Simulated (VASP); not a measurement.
# ZnSiP2 (Cc) in VASP: single point with r2SCAN

Aim: the single point of ZnSiP2 with r2SCAN.

Program: VASP 6.6.1. These are calculated values, not measurements. Logs are shortened: lines on timing, memory, paths and dates and some standing lists are left out, and cuts for length are marked.

## Step 1: The cell of the first run

It takes space group Cc (No. 9, monoclinic). The conventional cell has a = 7.571 Å, b = 7.571 Å, c = 6.449 Å, α = 90.00°, β = 125.94°, γ = 90.00°. Zn (site symmetry 1) has 4 P at 2.34 to 2.35 Å within 3.1 Å. Within 3.0 Å of Si (site symmetry 1) lie 4 P at 2.25 to 2.26 Å. Within 3.0 Å of P (site symmetry 1) lie 2 Si at 2.25 to 2.26 Å and 2 Zn at 2.34 to 2.35 Å. P (site symmetry 1) has 2 Si at 2.25 to 2.26 Å and 2 Zn at 2.35 Å within 3.0 Å.

## Step 2: Single point, r2SCAN

The input, POSCAR:

```
ZnSiP2
1.0
   10.7071260000     -0.0000520000     -0.0000140000
   -0.0000520000     10.7071270000     -0.0000140000
   -0.0000130000     -0.0000130000     10.4427520000
Zn Si P
16 16 32
Direct
    0.9997020000      0.0000480000      0.0003020000
    0.9997020000      0.5000480000      0.0003020000
    0.4997020000      0.0000480000      0.0003020000
    0.4997020000      0.5000480000      0.0003020000
    0.0000480000      0.2497020000      0.2503010000
    0.0000480000      0.7497020000      0.2503010000
    0.5000480000      0.2497020000      0.2503010000
    0.5000480000      0.7497020000      0.2503010000
    0.2500480000      0.9997020000      0.7503010000
    0.2500480000      0.4997020000      0.7503010000
    0.7500480000      0.9997020000      0.7503010000
    0.7500480000      0.4997020000      0.7503010000
    0.2497020000      0.2500480000      0.5003010000
    0.2497020000      0.7500480000      0.5003010000
    0.7497020000      0.2500480000      0.5003010000
    0.7497020000      0.7500480000      0.5003010000
    0.0003810000      0.0001400000      0.4997930000
    0.0003810000      0.5001400000      0.4997930000
    0.5003820000      0.0001400000      0.4997930000
    0.5003810000      0.5001400000      0.4997930000
    0.2501400000      0.0003810000      0.2497930000
    0.2501400000      0.5003820000      0.2497930000
    0.7501400000      0.0003820000      0.2497930000
    0.7501400000      0.5003820000      0.2497930000
    0.2503820000      0.2501400000      0.9997920000
    0.2503820000      0.7501400000      0.9997920000
    0.7503810000      0.2501400000      0.9997920000
    0.7503810000      0.7501400000      0.9997920000
    0.0001400000      0.2503820000      0.7497930000
    0.0001400000      0.7503810000      0.7497930000
    0.5001400000      0.2503810000      0.7497930000
    0.5001400000      0.7503810000      0.7497930000
    0.1322510000      0.1251430000      0.1246970000
    0.1322510000      0.6251430000      0.1246970000
    0.6322510000      0.1251430000      0.1246970000
    0.6322510000      0.6251430000      0.1246970000
    0.1176930000      0.1246410000      0.6252100000
    0.1176930000      0.6246410000      0.6252100000
    0.6176930000      0.1246410000      0.6252100000
    0.6176930000      0.6246410000      0.6252100000
    0.3676930000      0.3746410000      0.1252100000
    0.3676930000      0.8746410000      0.1252100000
    0.8676920000      0.3746410000      0.1252100000
    0.8676930000      0.8746410000      0.1252100000
    0.3746420000      0.1176930000      0.3752100000
    0.3746410000      0.6176930000      0.3752100000
    0.8746410000      0.1176930000      0.3752100000
    0.8746410000      0.6176930000      0.3752100000
    0.1251430000      0.3822510000      0.3746970000
    0.1251430000      0.8822510000      0.3746970000
    0.6251430000      0.3822510000      0.3746970000
    0.6251430000      0.8822510000      0.3746970000
    0.1246410000      0.3676930000      0.8752100000
    0.1246410000      0.8676930000      0.8752100000
    0.6246410000      0.3676930000      0.8752100000
    0.6246410000      0.8676930000      0.8752100000
    0.3822510000      0.3751430000      0.6246980000
    0.3822510000      0.8751430000      0.6246970000
    0.8822510000      0.3751430000      0.6246970000
    0.8822510000      0.8751430000      0.6246970000
    0.3751430000      0.1322500000      0.8746970000
    0.3751430000      0.6322510000      0.8746970000
    0.8751430000      0.1322500000      0.8746970000
    0.8751430000      0.6322510000      0.8746970000
```

The input, INCAR.step1:

```
SYSTEM = ZnSiP2
ALGO = Normal
EDIFF = 1E-5
ENCUT = 550
GGA = PE
GGA_COMPAT = .FALSE.
ISMEAR = -1
LASPH = .TRUE.
LCHARG = .FALSE.
LREAL = Auto
LWAVE = .TRUE.
NBANDS = 246
NELM = 120
PREC = Accurate
SIGMA = 0.05
```

The input, INCAR.step2:

```
SYSTEM = ZnSiP2
ALGO = Normal
EDIFF = 1E-6
ENCUT = 550
GGA_COMPAT = .FALSE.
ISIF = 2
ISMEAR = -1
ISTART = 1
LASPH = .TRUE.
LCHARG = .FALSE.
LMIXTAU = .TRUE.
LREAL = Auto
LWAVE = .FALSE.
METAGGA = R2SCAN
NBANDS = 246
NELM = 120
PREC = Accurate
SIGMA = 0.05
```

The input, KPOINTS:

```
k-points
0
G
  1 1 1
  0 0 0
```

Potentials or basis: VASP PAW PBE potentials, release 64 (Zn, Si, P).

Command:

```console
> cat potpaw_PBE.64/Zn/POTCAR potpaw_PBE.64/Si/POTCAR potpaw_PBE.64/P/POTCAR > POTCAR
> cp INCAR.step1 INCAR
> mpirun -np 1 vasp_gam > vasp.out
> cp INCAR.step2 INCAR
> mpirun -np 1 vasp_gam > vasp.out
```

OUTCAR:

```text
SYSTEM = ZnSiP2
   EDIFF = 1E-6
   ENCUT = 550
   ISIF = 2
   ISMEAR = -1
   ISTART = 1
   LASPH = .TRUE.
   LREAL = Auto
   METAGGA = R2SCAN
   NELM = 120
   PREC = Accurate

 ion  position               nearest neighbor table
   1  1.000  0.000  0.000-  33 2.34  44 2.35  63 2.35  54 2.35
   2  1.000  0.500  0.000-  34 2.34  43 2.35  64 2.35  53 2.35
   3  0.500  0.000  0.000-  35 2.34  42 2.35  61 2.35  56 2.35
   4  0.500  0.500  0.000-  36 2.34  41 2.35  62 2.35  55 2.35
   5  0.000  0.250  0.250-  49 2.34  47 2.35  33 2.35  43 2.35
   6  0.000  0.750  0.250-  50 2.34  48 2.35  34 2.35  44 2.35
[... 56 lines left out ...]
  63  0.875  0.132  0.875-  27 2.25  29 2.26  11 2.34   1 2.35
  64  0.875  0.632  0.875-  28 2.25  30 2.26  12 2.34   2 2.35

  LATTYP: Found a simple tetragonal cell.
 ALAT       =    10.7071260001
 C/A-ratio  =     0.9753085935

  Lattice vectors:

 A1 = (  10.7071260000,  -0.0000520000,  -0.0000140000)
 A2 = (  -0.0000520000,  10.7071270000,  -0.0000140000)
 A3 = (  -0.0000130000,  -0.0000130000,  10.4427520000)

Analysis of symmetry for initial positions (statically):
=====================================================================
 Subroutine PRICEL returns following result:

  LATTYP: Found a body centered tetragonal cell.
 ALAT       =     5.3535630002
 C/A-ratio  =     1.9506171870

  Lattice vectors:

 A1 = (   2.6768010000,  -2.6767882500,  -5.2213864428)
 A2 = (  -2.6767880000,   2.6768012500,  -5.2213655572)
 A3 = (   2.6767620000,   2.6767622500,   5.2213585572)

   8 primitive cells build up your supercell.

 Routine SETGRP: Setting up the symmetry group for a
 simple tetragonal supercell.

 Subroutine GETGRP returns: Found  2 space group operations
 (whereof  1 operations were pure point group operations)
 out of a pool of 16 trial point group operations.

The static configuration has the point symmetry C_1 .
 The point group associated with its full space group is C_1h.

Analysis of symmetry for dynamics (positions and initial velocities):
=====================================================================
 Subroutine PRICEL returns following result:

  LATTYP: Found a body centered tetragonal cell.
 ALAT       =     5.3535630002
 C/A-ratio  =     1.9506171870

  Lattice vectors:

 A1 = (   2.6768010000,  -2.6767882500,  -5.2213864428)
 A2 = (  -2.6767880000,   2.6768012500,  -5.2213655572)
 A3 = (   2.6767620000,   2.6767622500,   5.2213585572)

   8 primitive cells build up your supercell.

 Routine SETGRP: Setting up the symmetry group for a
 simple tetragonal supercell.

 Subroutine GETGRP returns: Found  2 space group operations
 (whereof  1 operations were pure point group operations)
 out of a pool of 16 trial point group operations.

The dynamic configuration has the point symmetry C_1 .
 The point group associated with its full space group is C_1h.

 Subroutine INISYM returns: Found  2 space group operations
 (whereof  1 operations are pure point group operations),
 and found     8 'primitive' translations

----------------------------------------------------------------------------------------

                                     Primitive cell

  volume of cell :     149.6480

  direct lattice vectors                    reciprocal lattice vectors
     2.676801000 -2.676788250 -5.221386443     0.186790989  0.000000782 -0.095759966
    -2.676788000  2.676801250 -5.221365557     0.000000408  0.186791346 -0.095759966
     2.676762000  2.676762250  5.221358557     0.186792395  0.186792378  0.000000465

  length of vectors
     6.449289520  6.449272611  6.449239965     0.209906752  0.209907069  0.264164327

  position of ions in fractional coordinates (direct lattice)
     0.999098001  0.999790001  0.999500000
     0.749795000  0.249103000  0.499500000
     0.500966998  0.500484998  0.001042000
     0.250483999  0.750967999  0.501044000
     0.139804471  0.125588471  0.514788000
     0.610172529  0.624068529  0.484668000
     0.374071501  0.860175501  0.984668000
     0.875585499  0.389799499  0.014786000

  ion indices of the primitive-cell ions
   primitive index   ion index
                 1           1
                 2           5
                 3          28
                 4          23
                 5          33
                 6          44
                 7          54
                 8          63

----------------------------------------------------------------------------------------

 KPOINTS: k-points

Automatic generation of k-mesh.
 Grid dimensions read from file:
 generate k-points for:    1    1    1

 Generating k-lattice:

  Cartesian coordinates                     Fractional coordinates (reciprocal lattice)
     0.093395744  0.000000454  0.000000116     1.000000000  0.000000000  0.000000000
     0.000000454  0.093395735  0.000000116     0.000000000  1.000000000  0.000000000
     0.000000125  0.000000125  0.095760198     0.000000000 -0.000000000  1.000000000

  Length of vectors
     0.093395744  0.093395735  0.095760198

  Shift w.r.t. Gamma in fractional coordinates (k-lattice)
     0.000000000  0.000000000  0.000000000

 Subroutine IBZKPT returns following result:
 ===========================================

 Found      1 irreducible k-points:

 Following reciprocal coordinates:
            Coordinates               Weight
  0.000000  0.000000  0.000000      1.000000
   k-points           NKPTS =      1   k-points in BZ     NKDIM =      1   number of bands    NBANDS=    246
   number of dos      NEDOS =    301   number of ions     NIONS =     64
   total plane-waves  NPLWV = 564480
   dimension x,y,z NGX =    84 NGY =   84 NGZ =   80
   dimension x,y,z NGXF=   168 NGYF=  168 NGZF=  160
   ions per type =              16  16  32
   NGX,Y,Z   is equivalent  to a cutoff of  13.04, 13.04, 12.74 a.u.
   NGXF,Y,Z  is equivalent  to a cutoff of  26.08, 26.08, 25.47 a.u.
 SYSTEM =  ZnSiP2
   PREC   = accura    normal or accurate (medium, high low for compatibility)
   ISTART =      1    job   : 0-new  1-cont  2-samecut
   ICHARG =      0    charge: 1-file 2-atom 10-const
   ISPIN  =      1    spin polarized calculation?
   LNONCOLLINEAR =      F non collinear calculations
   LSORBIT =      F    spin-orbit coupling
   LASPH  =      T    aspherical Exc in radial PAW
   ENCUT  =  550.0 eV  40.42 Ry    6.36 a.u.  20.47 20.47 19.97*2*pi/ulx,y,z
   NELM   =    120;   NELMIN=  2; NELMDL=  0     # of ELM steps
   EDIFF  = 0.1E-05   stopping-criterion for ELM
   LREAL  =      T    real-space projection
   EDIFFG = 0.1E-04   stopping-criterion for IOM
   NSW    =      0    number of steps for IOM
   IBRION =     -1    ionic relax: 0-MD 1-quasi-New 2-CG
   NFREE  =      0    steps in history (QN), initial steepest desc. (CG)
   ISIF   =      2    stress and relaxation
   ISYM   =      2    0-nonsym 1-usesym 2-fastsym
   POTIM  = 0.5000    time-step for ionic-motion
   TEBEG  =    0.0;   TEEND  =   0.0 temperature during run
   PSTRESS=    0.0 pullay stress
   NELECT =     416.0000    total number of electrons
   NUPDOWN=      -1.0000    fix difference up-down
   EMIN   =  10.00;   EMAX   =-10.00  energy-range for DOS
   EFERMI =   0.00;   METHOD = LEGACY
   ISMEAR =    -1;   SIGMA  =   0.05  broadening in eV -4-tet -1-fermi 0-gaus
   EFERMI_NEDOS =   21; number of points for ismear=-14 and -15
   IALGO  =     38    algorithm
   IMIX   =      4    mixing-type and parameters
     AMIX     =   0.40;   BMIX     =  1.00
     AMIX_MAG =   1.60;   BMIX_MAG =  1.00
  volume/ion in A,a.u.               =      18.71       126.23
  Fermi-wavevector in a.u.,A,eV,Ry     =   1.150939  2.174959 18.023103  1.324661
  Thomas-Fermi vector in A             =   2.287600
   LORBIT       =      0    0 simple, 1 ext, 2 COOP (PROOUT), +10 PAW based schemes
   METAGGA = R2SCAN    functional components
   LHFCALC =     F    Hartree Fock is set to
   AEXX    =    0.0000 exact exchange contribution
   IVDW    =     0    specifies the selected vdW correction
   LEPSILON=     F    determine dielectric tensor
   LRPA    =     F    only Hartree local field effects (RPA)
 non-spin polarized calculation
  energy-cutoff  :      550.00
  volume of cell :     1197.18
 maximum number of plane-waves:     17520
 NGX is ok and might be reduce to    84
   NGX = 41   NGY = 41   NGZ = 39

 number of electron     415.9999786 magnetization

 Free energy of the ion-electron system (eV)
  ---------------------------------------------------
  ext. energy  EPLUGINS =         0.00000000
  ---------------------------------------------------
  free energy    TOTEN  =      -591.54532334 eV

  energy without entropy =     -591.54532231  energy(sigma->0) =     -591.54532282

 E-fermi :   5.3941     XC(G=0): -10.3979

 val. band max:        4.6381990119   @ k =   0.0000   0.0000   0.0000
 cond. band min:       6.1441669642   @ k =   0.0000   0.0000   0.0000
 fundamental gap:      1.5059679523
 Fermi energy:         5.3941339941

 k-point     1 :       0.0000    0.0000    0.0000
  band No.  band energies     occupation
      1      -9.0724      2.00000
      2      -8.2633      2.00000
      3      -8.2633      2.00000
      4      -8.2633      2.00000
      5      -8.2633      2.00000
      6      -8.0281      2.00000
[... 212 lines left out ...]
    219       7.0033      0.00000
    220       7.0033      0.00000
 [bands above 220 left out]

------------------------ aborting loop because EDIFF is reached ----------------------------------------

  FORCE on cell =-STRESS in cart. coord.  units (eV):
  Direction    XX          YY          ZZ          XY          YZ          ZX
  --------------------------------------------------------------------------------------
  -------------------------------------------------------------------------------------
  Total       11.8330192     11.8330214      7.9441248      0.3481976      0.3700694      0.3700701
  in kB       15.8359937     15.8359966     10.6315310      0.4659888      0.4952596      0.4952606
  external PRESSURE =      14.1011738 kB  Pullay stress =       0.0000000 kB

 VOLUME and BASIS-vectors are now :
 -----------------------------------------------------------------------------
  energy-cutoff  :      550.00
  volume of cell :     1197.18
      direct lattice vectors                 reciprocal lattice vectors
    10.707126000 -0.000052000 -0.000014000     0.093395744  0.000000454  0.000000116
    -0.000052000 10.707127000 -0.000014000     0.000000454  0.093395735  0.000000116
    -0.000013000 -0.000013000 10.442752000     0.000000125  0.000000125  0.095760198

 POSITION                                       TOTAL-FORCE (eV/Angst)
 -----------------------------------------------------------------------------------
     10.70394      0.00046      0.00314         0.003857     -0.007238     -0.008266
     10.70391      5.35403      0.00313         0.003857     -0.007238     -0.008266
      5.35037      0.00049      0.00315         0.003857     -0.007238     -0.008266
      5.35035      5.35405      0.00314         0.003857     -0.007238     -0.008266
      0.00050      2.67359      2.61383        -0.007238      0.003857     -0.008266
      0.00047      8.02715      2.61382        -0.007238      0.003857     -0.008266
[... 56 lines left out ...]
      9.37025      1.41596      9.13423        -0.002893      0.350672      0.010748
      9.37022      6.76953      9.13422        -0.002893      0.350672      0.010748
 -----------------------------------------------------------------------------------
    total drift:                               -0.006946      0.037631     -0.022209

  FREE ENERGIE OF THE ION-ELECTRON SYSTEM (eV)
  ---------------------------------------------------
  free  energy   TOTEN  =      -591.5453233381 eV

  energy  without entropy=     -591.5453223061  energy(sigma->0) =     -591.54532282
```

It took 27 min on 1 thread of Oxide Virtual Turin-like, shared host; peak memory 1.2 GiB.

Results:

```yaml
Free_energy: -591.5453 eV
Pressure: 1.4 GPa
Largest_force: 0.351 eV/Å
Band_gap_on_the_k_mesh: 1.51 eV
```

Forces in eV/Å, atoms in the order of the input:
```
Zn   0.004 -0.007 -0.008
Zn   0.004 -0.007 -0.008
Zn   0.004 -0.007 -0.008
Zn   0.004 -0.007 -0.008
Zn  -0.007  0.004 -0.008
Zn  -0.007  0.004 -0.008
Zn  -0.007  0.004 -0.008
Zn  -0.007  0.004 -0.008
Zn  -0.007  0.004 -0.008
Zn  -0.007  0.004 -0.008
Zn  -0.007  0.004 -0.008
Zn  -0.007  0.004 -0.008
Zn   0.004 -0.007 -0.008
Zn   0.004 -0.007 -0.008
Zn   0.004 -0.007 -0.008
Zn   0.004 -0.007 -0.008
Si  -0.054 -0.031 -0.007
Si  -0.054 -0.031 -0.007
Si  -0.054 -0.031 -0.007
Si  -0.054 -0.031 -0.007
Si  -0.031 -0.054 -0.007
Si  -0.031 -0.054 -0.007
Si  -0.031 -0.054 -0.007
Si  -0.031 -0.054 -0.007
Si  -0.054 -0.031 -0.007
Si  -0.054 -0.031 -0.007
Si  -0.054 -0.031 -0.007
Si  -0.054 -0.031 -0.007
Si  -0.031 -0.054 -0.007
Si  -0.031 -0.054 -0.007
Si  -0.031 -0.054 -0.007
Si  -0.031 -0.054 -0.007
P    0.351 -0.003  0.011
P    0.351 -0.003  0.011
P    0.351 -0.003  0.011
P    0.351 -0.003  0.011
P   -0.307  0.047  0.005
P   -0.307  0.047  0.005
P   -0.307  0.047  0.005
P   -0.307  0.047  0.005
P   -0.307  0.047  0.005
P   -0.307  0.047  0.005
P   -0.307  0.047  0.005
P   -0.307  0.047  0.005
P    0.047 -0.307  0.005
P    0.047 -0.307  0.005
P    0.047 -0.307  0.005
P    0.047 -0.307  0.005
P   -0.003  0.351  0.011
P   -0.003  0.351  0.011
P   -0.003  0.351  0.011
P   -0.003  0.351  0.011
P    0.047 -0.307  0.005
P    0.047 -0.307  0.005
P    0.047 -0.307  0.005
P    0.047 -0.307  0.005
P    0.351 -0.003  0.011
P    0.351 -0.003  0.011
P    0.351 -0.003  0.011
P    0.351 -0.003  0.011
P   -0.003  0.351  0.011
P   -0.003  0.351  0.011
P   -0.003  0.351  0.011
P   -0.003  0.351  0.011
```

Stress tensor (GPa, compression positive):
```
1.58 0.05 0.05
0.05 1.58 0.05
0.05 0.05 1.06
```

Caveat: the k points lie up to 0.60 Å⁻¹ apart; the PAW data sets were made with another functional, which shifts forces and pressure a little.
